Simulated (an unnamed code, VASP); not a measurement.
**One calculation of Y, two programs**

POSCAR

```
Y
1.0
    0.0000000000      2.6092500000      2.4850000000
    2.3607500000      0.0000000000      2.4850000000
    2.3607500000      2.6092500000      0.0000000000
Y
1
Direct
    0.0000000000      0.0000000000      0.0000000000
```

Contents of INCAR.step1:

```
PREC     = Accurate       # precision mode
ENCUT    = 520            # plane-wave cutoff, eV
ISMEAR   = 0              # smearing method
SIGMA    = 0.15           # smearing width, eV
LREAL    = False          # projectors in reciprocal space
LASPH    = True           # aspherical terms in the spheres
NELM     = 100            # most SCF steps
NBANDS   = 12             # bands
GGA      = PE             # functional
ALGO     = Normal         # electronic algorithm
EDIFF    = 1E-4           # SCF threshold, eV
LWAVE    = True           # write WAVECAR
LCHARG   = False          # write CHGCAR
```

Contents of INCAR.step2:

```
PREC     = Accurate       # precision mode
ENCUT    = 520            # plane-wave cutoff, eV
EDIFF    = 1E-6           # SCF threshold, eV
ISMEAR   = 0              # smearing method
SIGMA    = 0.15           # smearing width, eV
LREAL    = False          # projectors in reciprocal space
LASPH    = True           # aspherical terms in the spheres
NELM     = 100            # most SCF steps
ALGO     = Normal         # electronic algorithm
ISIF     = 2              # what is computed and relaxed
LWAVE    = False          # write WAVECAR
LCHARG   = False          # write CHGCAR
METAGGA  = R2SCAN         # meta-GGA
LMIXTAU  = True         
NBANDS   = 12             # bands
ISTART   = 1
```

The input KPOINTS:

```
Automatic mesh
0
Gamma
  16 16 16
```

Input for the unnamed code:

```yaml
crystal:
  lattice:
    - [0.0, 2.60925, 2.485]
    - [2.36075, 0.0, 2.485]
    - [2.36075, 2.60925, 0.0]
  atoms:
    - { symbol: "Y", position: [0.0, 0.0, 0.0] }
basis:
  ecutwfc: 500
kpoints:
  mp_grid: { grid: [16, 16, 16] }
hamiltonian:
  xc: r2scan
scf:
  occupations: { method: gaussian, width: 0.15 }
output:
  forces: true
  stress: true
  eigenvalues: true
  write_density: true
  write_potential: true
  elf: true
  volumetric_format: npy
```

Change from the starting cell: strain -0.0500 x Voigt [1, -1, 0, 0, 0, 0], atoms carried along.

Alike in both runs: task single point; functional r2SCAN; k mesh 16 × 16 × 16; occupations gaussian, width 0.15 eV; no spin polarisation.

|  | VASP | unnamed code |
| --- | --- | --- |
| version | VASP 6.6.1 | unnamed code |
| potentials or method | VASP PAW PBE potentials, release 64 (Y_sv) | scalar-relativistic, plane waves, PAW |
| plane-wave cutoff (eV) | 520 | 500 |
| valence electrons in the cell | 11 | 11 |

The unnamed code gave:

* gap on the k mesh at the Fermi level (eV): none
* pressure (GPa): 3.4
* traceless stress, the component that is largest in VASP (GPa): -0.93

Task: What did VASP give for the same quantities?

Result: gap on the k mesh at the Fermi level (eV): none; pressure (GPa): 3.5; traceless stress, the component that is largest in VASP (GPa): -0.92.

VASP's potentials were made for PBE, not for r2SCAN. A gap of «none» marks a metal or a gap that the smearing closes. The functional is the same, so the differences come from potentials, cutoffs and numerics.

Cost of the runs:

|  | unnamed code | VASP |
| --- | --- | --- |
| wall time | 32 s | not given |
| run on | 1 thread | 1 core |
| processor | Arm Neoverse V1 | Intel Xeon 6975P-C (Granite Rapids) |
| launch command | `dft run input.yaml --threads 1 --pin off --max-ram 2560MiB --backend cpu --events-out ev --progress --plain --runs-dir out` | `mpirun -np 1 vasp_std > vasp.out` |

Each run was timed once on a shared host, so it is rough. A run may also have computed things that aren't shown. The unnamed code was a development build.
